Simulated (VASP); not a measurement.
# HfB (F-43m) in VASP: notebook

HfB is run at these levels: PBE; tasks: single point, relaxation of cell and atoms.

Everything below comes from runs of VASP 6.6.1. Logs are shortened: lines on timing, memory, paths and dates and some standing lists are left out, and cuts for length are marked.

## 1. The cell of the first run

Symmetry: F-43m, No. 216, cubic system. The conventional cell has a = 5.244 Å, b = 5.244 Å, c = 5.244 Å, α = 90.00°, β = 90.00°, γ = 90.00°. Hf (site symmetry -43m) has 4 B at 2.27 Å within 3.0 Å. Within 3.0 Å of B (site symmetry -43m) lie 4 Hf at 2.27 Å.

## 2. Single point, PBE

Input file INCAR:

```
  PREC = Accurate
  ENCUT = 520
  EDIFF = 1E-6
  ISMEAR = 0
  SIGMA = 0.1
  LREAL = False
  LASPH = True
  NELM = 60
  ALGO = Normal
  ISIF = 2
  LWAVE = False
  LCHARG = True
  GGA = PE
  LELF = True
  LVHAR = True
  NBANDS = 14
```

Input file KPOINTS:

```
regular mesh
0
Gamma
  14 14 14
```

Input file POSCAR:

```
HfB
1.0
    0.0000000000      2.6221006960      2.6221006960
    2.6221006960      0.0000000000      2.6221006960
    2.6221006960      2.6221006960      0.0000000000
Hf B
1 1
Direct
    0.7500000000      0.7500000000      0.7500000000
    0.0000000000      0.0000000000      0.0000000000
```

Potentials or basis: VASP PAW PBE potentials, release 64 (Hf_pv, B).

Run with:

```sh
cat potpaw_PBE.64/Hf_pv/POTCAR potpaw_PBE.64/B/POTCAR > POTCAR
mpirun -np 1 vasp_std > vasp.out
```

OUTCAR:

```text
PREC = Accurate
   ENCUT = 520
   EDIFF = 1E-6
   ISMEAR = 0
   LREAL = False
   LASPH = True
   NELM = 60
   ISIF = 2
   GGA = PE

 ion  position               nearest neighbor table
   1  0.750  0.750  0.750-   2 2.27   2 2.27   2 2.27   2 2.27
   2  0.000  0.000  0.000-   1 2.27   1 2.27   1 2.27   1 2.27

  LATTYP: Found a face centered cubic cell.
 ALAT       =     5.2442013920

  Lattice vectors:

 A1 = (   0.0000000000,   2.6221006960,   2.6221006960)
 A2 = (   2.6221006960,   0.0000000000,   2.6221006960)
 A3 = (   2.6221006960,   2.6221006960,   0.0000000000)

Analysis of symmetry for initial positions (statically):
=====================================================================
 Subroutine PRICEL returns:
 Original cell was already a primitive cell.

 Routine SETGRP: Setting up the symmetry group for a
 face centered cubic supercell.

 Subroutine GETGRP returns: Found 24 space group operations
 (whereof 24 operations were pure point group operations)
 out of a pool of 48 trial point group operations.

The static configuration has the point symmetry T_d .

Analysis of symmetry for dynamics (positions and initial velocities):
=====================================================================
 Subroutine PRICEL returns:
 Original cell was already a primitive cell.

 Routine SETGRP: Setting up the symmetry group for a
 face centered cubic supercell.

 Subroutine GETGRP returns: Found 24 space group operations
 (whereof 24 operations were pure point group operations)
 out of a pool of 48 trial point group operations.

The dynamic configuration has the point symmetry T_d .

 Subroutine INISYM returns: Found 24 space group operations
 (whereof 24 operations are pure point group operations),
 and found     1 'primitive' translations

----------------------------------------------------------------------------------------

                                     Primitive cell

  volume of cell :      36.0560

  direct lattice vectors                    reciprocal lattice vectors
     0.000000000  2.622100696  2.622100696    -0.190686803  0.190686803  0.190686803
     2.622100696  0.000000000  2.622100696     0.190686803 -0.190686803  0.190686803
     2.622100696  2.622100696  0.000000000     0.190686803  0.190686803 -0.190686803

  length of vectors
     3.708210366  3.708210366  3.708210366     0.330279232  0.330279232  0.330279232

  position of ions in fractional coordinates (direct lattice)
     0.750000000  0.750000000  0.750000000
     0.000000000  0.000000000  0.000000000

  ion indices of the primitive-cell ions
   primitive index   ion index
                 1           1
                 2           2

----------------------------------------------------------------------------------------

 KPOINTS: regular mesh

Automatic generation of k-mesh.
 Grid dimensions read from file:
 generate k-points for:   14   14   14

 Generating k-lattice:

  Cartesian coordinates                     Fractional coordinates (reciprocal lattice)
    -0.013620486  0.013620486  0.013620486     0.071428571  0.000000000  0.000000000
     0.013620486 -0.013620486  0.013620486     0.000000000  0.071428571  0.000000000
     0.013620486  0.013620486 -0.013620486     0.000000000  0.000000000  0.071428571

  Length of vectors
     0.023591374  0.023591374  0.023591374

  Shift w.r.t. Gamma in fractional coordinates (k-lattice)
     0.000000000  0.000000000  0.000000000

 Subroutine IBZKPT returns following result:
 ===========================================

 Found    104 irreducible k-points:

 Following reciprocal coordinates:
            Coordinates               Weight
  0.000000  0.000000  0.000000      1.000000
  0.071429  0.000000  0.000000      8.000000
  0.142857  0.000000  0.000000      8.000000
  0.214286  0.000000  0.000000      8.000000
  0.285714  0.000000  0.000000      8.000000
  0.357143  0.000000  0.000000      8.000000
[... 16 lines left out ...]
  0.214286  0.142857  0.000000     24.000000
  0.285714  0.142857  0.000000     24.000000
 [... further k-points ...]
   k-points           NKPTS =    104   k-points in BZ     NKDIM =    104   number of bands    NBANDS=     14
   number of dos      NEDOS =    301   number of ions     NIONS =      2
   total plane-waves  NPLWV =  21952
   dimension x,y,z NGX =    28 NGY =   28 NGZ =   28
   dimension x,y,z NGXF=    56 NGYF=   56 NGZF=   56
   ions per type =               1   1
   NGX,Y,Z   is equivalent  to a cutoff of  12.55, 12.55, 12.55 a.u.
   NGXF,Y,Z  is equivalent  to a cutoff of  25.11, 25.11, 25.11 a.u.
 SYSTEM =  unknown system
   PREC   = accura    normal or accurate (medium, high low for compatibility)
   ISTART =      0    job   : 0-new  1-cont  2-samecut
   ICHARG =      2    charge: 1-file 2-atom 10-const
   ISPIN  =      1    spin polarized calculation?
   LNONCOLLINEAR =      F non collinear calculations
   LSORBIT =      F    spin-orbit coupling
   LASPH  =      T    aspherical Exc in radial PAW
   ENCUT  =  520.0 eV  38.22 Ry    6.18 a.u.   6.89  6.89  6.89*2*pi/ulx,y,z
   NELM   =     60;   NELMIN=  2; NELMDL= -5     # of ELM steps
   EDIFF  = 0.1E-05   stopping-criterion for ELM
   LREAL  =      F    real-space projection
   EDIFFG = 0.1E-04   stopping-criterion for IOM
   NSW    =      0    number of steps for IOM
   IBRION =     -1    ionic relax: 0-MD 1-quasi-New 2-CG
   NFREE  =      0    steps in history (QN), initial steepest desc. (CG)
   ISIF   =      2    stress and relaxation
   ISYM   =      2    0-nonsym 1-usesym 2-fastsym
   POTIM  = 0.5000    time-step for ionic-motion
   TEBEG  =    0.0;   TEEND  =   0.0 temperature during run
   PSTRESS=    0.0 pullay stress
   NELECT =      13.0000    total number of electrons
   NUPDOWN=      -1.0000    fix difference up-down
   EMIN   =  10.00;   EMAX   =-10.00  energy-range for DOS
   EFERMI =   0.00;   METHOD = LEGACY
   ISMEAR =     0;   SIGMA  =   0.10  broadening in eV -4-tet -1-fermi 0-gaus
   EFERMI_NEDOS =   21; number of points for ismear=-14 and -15
   IALGO  =     38    algorithm
   IMIX   =      4    mixing-type and parameters
     AMIX     =   0.40;   BMIX     =  1.00
     AMIX_MAG =   1.60;   BMIX_MAG =  1.00
  volume/ion in A,a.u.               =      18.03       121.66
  Fermi-wavevector in a.u.,A,eV,Ry     =   1.165190  2.201889 18.472177  1.357667
  Thomas-Fermi vector in A             =   2.301718
   LORBIT       =      0    0 simple, 1 ext, 2 COOP (PROOUT), +10 PAW based schemes
   GGA     = PE    functional components
   LHFCALC =     F    Hartree Fock is set to
   AEXX    =    0.0000 exact exchange contribution
   IVDW    =     0    specifies the selected vdW correction
   LEPSILON=     F    determine dielectric tensor
   LRPA    =     F    only Hartree local field effects (RPA)
 non-spin polarized calculation
 Gauss-broadening in eV      SIGMA  =   0.10
  energy-cutoff  :      520.00
  volume of cell :       36.06
 maximum number of plane-waves:       984
   NGX = 13   NGY = 13   NGZ = 13

 number of electron      12.9999999 magnetization

 Free energy of the ion-electron system (eV)
  ---------------------------------------------------
  ext. energy  EPLUGINS =         0.00000000
  ---------------------------------------------------
  free energy    TOTEN  =       -15.53215050 eV

  energy without entropy =      -15.52581176  energy(sigma->0) =      -15.52898113

 E-fermi :   2.7591     XC(G=0): -10.3213

 val. band max:        2.7465994628   @ k =  -0.2857   0.2857   0.0714
 cond. band min:       2.7654007599   @ k =   0.5000   0.2857   0.1429
 fundamental gap:      0.0188012971
 Fermi energy:         2.7591176145

 k-point     1 :       0.0000    0.0000    0.0000
  band No.  band energies     occupation
      1     -27.0262      2.00000
      2     -27.0262      2.00000
      3     -27.0262      2.00000
      4      -5.3376      2.00000
      5       1.5593      2.00000
      6       1.5593      2.00000
      7       1.5593      2.00000
      8       6.0771      0.00000
      9       6.0771      0.00000
     10       8.5897      0.00000
     11      12.3179      0.00000
     12      12.3179      0.00000
     13      12.3179      0.00000
     14      16.1927      0.00000

 k-point     2 :       0.0714    0.0000    0.0000
  band No.  band energies     occupation
      1     -27.0359      2.00000
      2     -27.0277      2.00000
      3     -27.0277      2.00000
      4      -5.2468      2.00000
      5       1.4671      2.00000
      6       1.6014      2.00000
      7       1.6014      2.00000
      8       6.0181      0.00000
      9       6.0181      0.00000
     10       8.7780      0.00000
     11      12.1419      0.00000
     12      12.4414      0.00000
     13      12.4414      0.00000
     14      15.3933      0.00000

 k-point     3 :       0.1429    0.0000    0.0000
  band No.  band energies     occupation
      1     -27.0630      2.00000
      2     -27.0319      2.00000
      3     -27.0319      2.00000
      4      -4.9846      2.00000
      5       1.2343      2.00000
      6       1.7139      2.00000
      7       1.7139      2.00000
      8       5.8960      0.00000
      9       5.8960      0.00000
     10       9.2221      0.00000
     11      11.7726      0.00000
     12      12.6535      0.00000
     13      12.6535      0.00000
     14      13.9513      0.00000
[... 324 lines left out ...]
 k-point    23 :       0.2143    0.1429    0.0000
  band No.  band energies     occupation
      1     -27.0873      2.00000
      2     -27.0475      2.00000
      3     -27.0459      2.00000
      4      -4.5620      2.00000
      5       0.8405      2.00000
      6       1.9592      2.00000
      7       1.9811      2.00000
      8       4.9968      0.00000
      9       6.3932      0.00000
     10       9.8984      0.00000
     11      11.7251      0.00000
     12      11.9090      0.00000
     13      12.5255      0.00000
     14      13.8056      0.00000

 k-point    24 :       0.2857    0.1429    0.0000
  band No.  band energies     occupation
      1     -27.1223      2.00000
      2     -27.0548      2.00000
      3     -27.0525      2.00000
      4      -4.1407      2.00000
      5       0.6352      2.00000
      6       2.0417      2.00000
      7       2.1414      2.00000
      8       4.9160      0.00000
      9       6.5002      0.00000
     10       9.4483      0.00000
     11      11.3804      0.00000
     12      11.6724      0.00000
     13      12.2550      0.00000
     14      13.4078      0.00000

 [... further k-points ...]
[... 5 lines left out ...]
  --------------------------------------------------------------------------------------
  -------------------------------------------------------------------------------------
  Total       -0.0161056     -0.0161056     -0.0161056      0.0000000      0.0000000      0.0000000
  in kB       -0.7156624     -0.7156624     -0.7156624      0.0000000      0.0000000      0.0000000
  external PRESSURE =      -0.7156624 kB  Pullay stress =       0.0000000 kB

 VOLUME and BASIS-vectors are now :
 -----------------------------------------------------------------------------
  energy-cutoff  :      520.00
  volume of cell :       36.06
      direct lattice vectors                 reciprocal lattice vectors
     0.000000000  2.622100696  2.622100696    -0.190686803  0.190686803  0.190686803
     2.622100696  0.000000000  2.622100696     0.190686803 -0.190686803  0.190686803
     2.622100696  2.622100696  0.000000000     0.190686803  0.190686803 -0.190686803

 POSITION                                       TOTAL-FORCE (eV/Angst)
 -----------------------------------------------------------------------------------
      3.93315      3.93315      3.93315        -0.000000     -0.000000     -0.000000
      0.00000      0.00000      0.00000         0.000000      0.000000      0.000000
 -----------------------------------------------------------------------------------
    total drift:                                0.000000      0.000000      0.000000

  FREE ENERGIE OF THE ION-ELECTRON SYSTEM (eV)
  ---------------------------------------------------
  free  energy   TOTEN  =       -15.5321504974 eV

  energy  without entropy=      -15.5258117561  energy(sigma->0) =      -15.52898113
```

Wall time 18 s (1 thread of Intel Xeon 6975P-C (Granite Rapids), shared host); peak memory 0.19 GiB.

Results:

- Free energy: -15.5322 eV
- Pressure: -0.1 GPa

Caveat: spin-orbit coupling is left out, which moves the levels of the heavy elements.

## 3. Relaxation of cell and atoms, PBE

This run uses another cell than the first one, of 17.18 Å³/atom, 0.953 times its volume.

Input file INCAR:

```
PREC = Accurate ; ENCUT = 600
EDIFF = 1E-6 ; ISMEAR = 0
SIGMA = 0.1 ; LREAL = False
LASPH = True ; NELM = 80
ALGO = Normal ; ISIF = 3
LWAVE = False ; LCHARG = False
GGA = PE ; IBRION = 2
NSW = 80 ; EDIFFG = -0.01
```

Input file KPOINTS:

```
Automatic mesh
0
Gamma
  14 14 14
```

Input file POSCAR:

```
HfB
1.0
    0.0000000000      2.5805299664      2.5805299664
    2.5805299664      0.0000000000      2.5805299664
    2.5805299664      2.5805299664      0.0000000000
Hf B
1 1
Direct
    0.7500000000      0.7500000000      0.7500000000
    0.0000000000      0.0000000000      0.0000000000
```

Potentials or basis: VASP PAW PBE potentials, release 64 (Hf_pv, B).

Run with:

```sh
cat potpaw_PBE.64/Hf_pv/POTCAR potpaw_PBE.64/B/POTCAR > POTCAR
mpirun -np 1 vasp_std > vasp.out
```

It took 44 s on 1 thread of Intel Xeon 6975P-C (Granite Rapids), shared host; peak memory 0.21 GiB.

The run converged. Its results:

```yaml
Free_energy: -15.5327 eV
Relaxed_volume: 18.02 Å³/atom
Relaxed_cell: a = 3.707 Å, b = 3.707 Å, c = 3.707 Å, α = 60.00°, β = 60.00°, γ = 60.00°
Space_group_after_relaxing_to_0.05_Å: F-43m (No. 216)
Energy_gained_by_relaxing: 13.5 meV/atom
Ionic_steps: 3
Pressure_after_relaxing: 0.0 GPa
```

Step by step:
```
step  energy change (eV)  largest force (eV/Å)  pressure (GPa)  volume (Å³)
   1              0.0000                0.0000            5.40        34.37
   2             -0.0124                0.0000           -3.48        37.33
   3             -0.0269                0.0000           -0.02        36.03
```

Final structure:
```
Hf B
1.0
     0.00000    2.62153    2.62153
     2.62153    0.00000    2.62153
     2.62153    2.62153    0.00000
Hf B
1 1
Direct
  0.75000 0.75000 0.75000
  0.00000 0.00000 0.00000
```

Levels at points of the mesh, in eV from the Fermi level:
```
           k point  band 4  band 5  band 6  band 7  band 8  band 9  band 10
(0.00, 0.00, 0.00)   -8.10   -1.20   -1.20   -1.20    3.32    3.32     5.83
(0.50, 0.00, 0.00)   -5.90   -2.24   -0.68   -0.68    4.02    4.10     4.10
(0.50, 0.50, 0.00)   -4.95   -3.28    0.64    1.04    1.04    4.23     4.77
```

Caveat: spin-orbit coupling is left out, which moves the levels of the heavy elements. Zero-point motion and thermal expansion aren't in these numbers.
